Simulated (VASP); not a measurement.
# Mn (Im-3m) in VASP: further runs

Runs on Mn. Level: PBE. Tasks: single point.

Everything below comes from runs of VASP 6.6.1. Logs are shortened: lines on timing, memory, paths and dates and some standing lists are left out, and cuts for length are marked.

### Step 1. The cell of the first run

Symmetry: Im-3m, No. 229, cubic system. The conventional cell has a = 2.855 Å, b = 2.855 Å, c = 2.855 Å, α = 90.00°, β = 90.00°, γ = 90.00°. Mn (site symmetry m-3m) has 14 Mn at 2.47 to 2.86 Å within 3.3 Å.

This isn't the form of Mn at room conditions, which is a 58-atom cubic cell.

### Step 2. Single point, PBE, collinear spin, ferromagnetic start (11.64 Å³/atom)

Input file INCAR:

```
PREC = Accurate ; ENCUT = 520
EDIFF = 1E-6 ; ISMEAR = -1
SIGMA = 0.05 ; LREAL = False
LASPH = True ; NELM = 150
ALGO = Normal ; ISIF = 2
LWAVE = False ; LCHARG = True
ISPIN = 2 ; MAGMOM = -0.785 -0.785
LORBIT = 11 ; LMAXMIX = 4
GGA = PE ; LELF = True
LVHAR = True ; NBANDS = 24
```

Input file KPOINTS:

```
regular mesh
0
Gamma
  13 13 13
```

Input file POSCAR:

```
Mn
1.0
    2.8552736135      0.0000000000      0.0000000000
    0.0000000000      2.8552736135      0.0000000000
    0.0000000000      0.0000000000      2.8552736135
Mn
2
Direct
    0.0000000000      0.0000000000      0.0000000000
    0.5000000000      0.5000000000      0.5000000000
```

Potentials or basis: VASP PAW PBE potentials, release 64 (Mn_pv).

Command:

```console
cat potpaw_PBE.64/Mn_pv/POTCAR > POTCAR
mpirun -np 1 vasp_std > vasp.out
```

OUTCAR:

```text
PREC = Accurate
   ENCUT = 520
   EDIFF = 1E-6
   ISMEAR = -1
   LREAL = False
   LASPH = True
   NELM = 150
   ISIF = 2
   ISPIN = 2
   LORBIT = 11
   GGA = PE

 ion  position               nearest neighbor table
   1  0.000  0.000  0.000-   2 2.47   2 2.47   2 2.47   2 2.47   2 2.47   2 2.47   2 2.47   2 2.47

   2  0.500  0.500  0.500-   1 2.47   1 2.47   1 2.47   1 2.47   1 2.47   1 2.47   1 2.47   1 2.47

  LATTYP: Found a simple cubic cell.
 ALAT       =     2.8552736135

  Lattice vectors:

 A1 = (   2.8552736135,   0.0000000000,   0.0000000000)
 A2 = (   0.0000000000,   2.8552736135,   0.0000000000)
 A3 = (   0.0000000000,   0.0000000000,   2.8552736135)

Analysis of symmetry for initial positions (statically):
=====================================================================
 Subroutine PRICEL returns following result:

  LATTYP: Found a body centered cubic cell.
 ALAT       =     2.8552736135

  Lattice vectors:

 A1 = (   1.4276368068,   1.4276368068,  -1.4276368067)
 A2 = (  -1.4276368068,   1.4276368067,   1.4276368067)
 A3 = (   1.4276368068,  -1.4276368067,   1.4276368068)

   2 primitive cells build up your supercell.

 Routine SETGRP: Setting up the symmetry group for a
 simple cubic supercell.

 Subroutine GETGRP returns: Found 48 space group operations
 (whereof 48 operations were pure point group operations)
 out of a pool of 48 trial point group operations.

The static configuration has the point symmetry O_h .

Analysis of symmetry for dynamics (positions and initial velocities):
=====================================================================
 Subroutine PRICEL returns following result:

  LATTYP: Found a body centered cubic cell.
 ALAT       =     2.8552736135

  Lattice vectors:

 A1 = (   1.4276368068,   1.4276368068,  -1.4276368067)
 A2 = (  -1.4276368068,   1.4276368067,   1.4276368067)
 A3 = (   1.4276368068,  -1.4276368067,   1.4276368068)

   2 primitive cells build up your supercell.

 Routine SETGRP: Setting up the symmetry group for a
 simple cubic supercell.

 Subroutine GETGRP returns: Found 48 space group operations
 (whereof 48 operations were pure point group operations)
 out of a pool of 48 trial point group operations.

The dynamic configuration has the point symmetry O_h .

Analysis of structural, dynamic, and magnetic symmetry:
=====================================================================
 Subroutine PRICEL returns following result:

  LATTYP: Found a body centered cubic cell.
 ALAT       =     2.8552736135

  Lattice vectors:

 A1 = (   1.4276368068,   1.4276368068,  -1.4276368067)
 A2 = (  -1.4276368068,   1.4276368067,   1.4276368067)
 A3 = (   1.4276368068,  -1.4276368067,   1.4276368068)

   2 primitive cells build up your supercell.

 Routine SETGRP: Setting up the symmetry group for a
 simple cubic supercell.

 Subroutine GETGRP returns: Found 48 space group operations
 (whereof 48 operations were pure point group operations)
 out of a pool of 48 trial point group operations.

The overall configuration has the point symmetry O_h .

 Subroutine INISYM returns: Found 48 space group operations
 (whereof 48 operations are pure point group operations),
 and found     2 'primitive' translations

----------------------------------------------------------------------------------------

                                     Primitive cell

  volume of cell :      11.6389

  direct lattice vectors                    reciprocal lattice vectors
     1.427636807  1.427636807 -1.427636807     0.350229132  0.350229132  0.000000000
    -1.427636807  1.427636807  1.427636807    -0.000000000  0.350229132  0.350229132
     1.427636807 -1.427636807  1.427636807     0.350229132  0.000000000  0.350229132

  length of vectors
     2.472739484  2.472739484  2.472739484     0.495298789  0.495298789  0.495298789

  position of ions in fractional coordinates (direct lattice)
     0.000000000  0.000000000  0.000000000

  ion indices of the primitive-cell ions
   primitive index   ion index
                 1           1

----------------------------------------------------------------------------------------

 KPOINTS: regular mesh

Automatic generation of k-mesh.
 Grid dimensions read from file:
 generate k-points for:   13   13   13

 Generating k-lattice:

  Cartesian coordinates                     Fractional coordinates (reciprocal lattice)
     0.026940702  0.000000000  0.000000000     0.076923077  0.000000000  0.000000000
     0.000000000  0.026940702  0.000000000     0.000000000  0.076923077  0.000000000
     0.000000000  0.000000000  0.026940702     0.000000000  0.000000000  0.076923077

  Length of vectors
     0.026940702  0.026940702  0.026940702

  Shift w.r.t. Gamma in fractional coordinates (k-lattice)
     0.000000000  0.000000000  0.000000000

 Subroutine IBZKPT returns following result:
 ===========================================

 Found     84 irreducible k-points:

 Following reciprocal coordinates:
            Coordinates               Weight
  0.000000  0.000000  0.000000      1.000000
  0.076923  0.000000  0.000000      6.000000
  0.153846  0.000000  0.000000      6.000000
  0.230769  0.000000  0.000000      6.000000
  0.307692  0.000000  0.000000      6.000000
  0.384615  0.000000  0.000000      6.000000
[... 16 lines left out ...]
  0.307692  0.307692  0.000000     12.000000
  0.384615  0.307692  0.000000     24.000000
 [... further k-points ...]
   k-points           NKPTS =     84   k-points in BZ     NKDIM =     84   number of bands    NBANDS=     24
   number of dos      NEDOS =    301   number of ions     NIONS =      2
   total plane-waves  NPLWV =  13824
   dimension x,y,z NGX =    24 NGY =   24 NGZ =   24
   dimension x,y,z NGXF=    48 NGYF=   48 NGZF=   48
   ions per type =               2
   NGX,Y,Z   is equivalent  to a cutoff of  13.97, 13.97, 13.97 a.u.
   NGXF,Y,Z  is equivalent  to a cutoff of  27.95, 27.95, 27.95 a.u.
 SYSTEM =  unknown system
   PREC   = accura    normal or accurate (medium, high low for compatibility)
   ISTART =      0    job   : 0-new  1-cont  2-samecut
   ICHARG =      2    charge: 1-file 2-atom 10-const
   ISPIN  =      2    spin polarized calculation?
   LNONCOLLINEAR =      F non collinear calculations
   LSORBIT =      F    spin-orbit coupling
   LASPH  =      T    aspherical Exc in radial PAW
   ENCUT  =  520.0 eV  38.22 Ry    6.18 a.u.   5.31  5.31  5.31*2*pi/ulx,y,z
   NELM   =    150;   NELMIN=  2; NELMDL= -5     # of ELM steps
   EDIFF  = 0.1E-05   stopping-criterion for ELM
   LREAL  =      F    real-space projection
   EDIFFG = 0.1E-04   stopping-criterion for IOM
   NSW    =      0    number of steps for IOM
   IBRION =     -1    ionic relax: 0-MD 1-quasi-New 2-CG
   NFREE  =      0    steps in history (QN), initial steepest desc. (CG)
   ISIF   =      2    stress and relaxation
   ISYM   =      2    0-nonsym 1-usesym 2-fastsym
   POTIM  = 0.5000    time-step for ionic-motion
   TEBEG  =    0.0;   TEEND  =   0.0 temperature during run
   PSTRESS=    0.0 pullay stress
   NELECT =      26.0000    total number of electrons
   NUPDOWN=      -1.0000    fix difference up-down
   EMIN   =  10.00;   EMAX   =-10.00  energy-range for DOS
   EFERMI =   0.00;   METHOD = LEGACY
   ISMEAR =    -1;   SIGMA  =   0.05  broadening in eV -4-tet -1-fermi 0-gaus
   EFERMI_NEDOS =   21; number of points for ismear=-14 and -15
   IALGO  =     38    algorithm
   IMIX   =      4    mixing-type and parameters
     AMIX     =   0.40;   BMIX     =  1.00
     AMIX_MAG =   1.60;   BMIX_MAG =  1.00
  volume/ion in A,a.u.               =      11.64        78.54
  Fermi-wavevector in a.u.,A,eV,Ry     =   1.698576  3.209842 39.254972  2.885159
  Thomas-Fermi vector in A             =   2.779050
   LORBIT       =     11    0 simple, 1 ext, 2 COOP (PROOUT), +10 PAW based schemes
   GGA     = PE    functional components
   LHFCALC =     F    Hartree Fock is set to
   AEXX    =    0.0000 exact exchange contribution
   IVDW    =     0    specifies the selected vdW correction
   LEPSILON=     F    determine dielectric tensor
   LRPA    =     F    only Hartree local field effects (RPA)
 spin polarized calculation
  energy-cutoff  :      520.00
  volume of cell :       23.28
 maximum number of plane-waves:       647
 NGX is ok and might be reduce to    24

 number of electron      26.0000005 magnetization      -1.9584152

 Free energy of the ion-electron system (eV)
  ---------------------------------------------------
  ext. energy  EPLUGINS =         0.00000000
  ---------------------------------------------------
  free energy    TOTEN  =       -17.66159862 eV

  energy without entropy =      -17.62607719  energy(sigma->0) =      -17.64383791

 E-fermi :   9.5938     XC(G=0): -13.5365

 val. band max:        9.5907373394   @ k =   0.3846   0.3077   0.3077
 cond. band min:       9.5978029790   @ k =   0.2308   0.1538   0.0769
 fundamental gap:      0.0070656395
 Fermi energy:         9.5937983127

 spin component 1

 k-point     1 :       0.0000    0.0000    0.0000
  band No.  band energies     occupation
      1     -38.0665      1.00000
      2     -38.0665      1.00000
      3     -38.0665      1.00000
      4     -37.6428      1.00000
      5     -37.6428      1.00000
      6     -37.6428      1.00000
[... 16 lines left out ...]
     23      31.7811      0.00000
     24      32.7548      0.00000
[... 598 lines left out ...]
      2     -38.1167      1.00000
      3     -37.8855      1.00000
      4     -37.8000      1.00000
      5     -37.7379      1.00000
      6     -37.6507      1.00000
[... 16 lines left out ...]
     23      28.2790      0.00000
     24      31.3281      0.00000

 [... further k-points ...]

 spin component 2

 k-point     1 :       0.0000    0.0000    0.0000
  band No.  band energies     occupation
      1     -39.1672      1.00000
      2     -39.1672      1.00000
      3     -39.1672      1.00000
      4     -38.7597      1.00000
      5     -38.7597      1.00000
      6     -38.7597      1.00000
[... 16 lines left out ...]
     23      31.2009      0.00000
     24      32.8136      0.00000
[... 598 lines left out ...]
      2     -39.2137      1.00000
      3     -38.9934      1.00000
      4     -38.9112      1.00000
      5     -38.8510      1.00000
      6     -38.7672      1.00000
[... 16 lines left out ...]
     23      28.1790      0.00000
     24      31.0316      0.00000

 [... further k-points ...]
[... 5 lines left out ...]
  --------------------------------------------------------------------------------------
  -------------------------------------------------------------------------------------
  Total       -1.9447288     -1.9447288     -1.9447288      0.0000000      0.0000000      0.0000000
  in kB     -133.8524798   -133.8524798   -133.8524798      0.0000000      0.0000000      0.0000000
  external PRESSURE =    -133.8524798 kB  Pullay stress =       0.0000000 kB

 VOLUME and BASIS-vectors are now :
 -----------------------------------------------------------------------------
  energy-cutoff  :      520.00
  volume of cell :       23.28
      direct lattice vectors                 reciprocal lattice vectors
     2.855273614  0.000000000  0.000000000     0.350229132  0.000000000  0.000000000
     0.000000000  2.855273614  0.000000000     0.000000000  0.350229132  0.000000000
     0.000000000  0.000000000  2.855273614     0.000000000  0.000000000  0.350229132

 POSITION                                       TOTAL-FORCE (eV/Angst)
 -----------------------------------------------------------------------------------
      0.00000      0.00000      0.00000         0.000000      0.000000      0.000000
      1.42764      1.42764      1.42764        -0.000000     -0.000000     -0.000000
 -----------------------------------------------------------------------------------
    total drift:                                0.000000      0.000000     -0.000000

  FREE ENERGIE OF THE ION-ELECTRON SYSTEM (eV)
  ---------------------------------------------------
  free  energy   TOTEN  =       -17.6615986165 eV

  energy  without entropy=      -17.6260771938  energy(sigma->0) =      -17.64383791

 total charge

# of ion       s       p       d       tot
------------------------------------------
    1        0.388   6.356   5.086  11.830
    2        0.388   6.356   5.086  11.830
--------------------------------------------------
tot          0.777  12.712  10.171  23.661

 magnetization (x)

# of ion       s       p       d       tot
------------------------------------------
    1        0.005   0.015  -1.003  -0.983
    2        0.005   0.015  -1.003  -0.983
--------------------------------------------------
tot          0.010   0.030  -2.005  -1.966
```

It took 30 s on 1 thread of Intel Xeon 6975P-C (Granite Rapids), shared host; peak memory 0.19 GiB.

What came out:

| Item | Value |
| --- | --- |
| Free energy | -17.6616 eV |
| Pressure | -13.4 GPa |
| Net moment | -1.96 μB per cell |
| Site moments | Mn -0.98 μB |
| Valence electrons inside the program's atomic spheres | Mn 11.83 |

Levels at points of the mesh, in eV from the Fermi level:
Spin up:
```
           k point  band 8  band 9  band 10  band 11  band 12  band 13  band 14  band 15  band 16  band 17
(0.00, 0.00, 0.00)   -3.70   -3.70    -0.84    -0.84    -0.84     1.14     1.14     2.06     2.06     2.06
```
Spin down:
| k point | band 10 | band 11 | band 12 | band 13 | band 14 | band 15 | band 16 | band 17 | band 18 | band 19 |
| --- | --- | --- | --- | --- | --- | --- | --- | --- | --- | --- |
| (0.00, 0.00, 0.00) | -1.64 | -1.64 | -1.64 | -0.10 | -0.10 | 1.13 | 1.13 | 1.13 | 10.02 | 10.02 |

Caveat: the cell stands under tension.

[end of part 1 of 2]
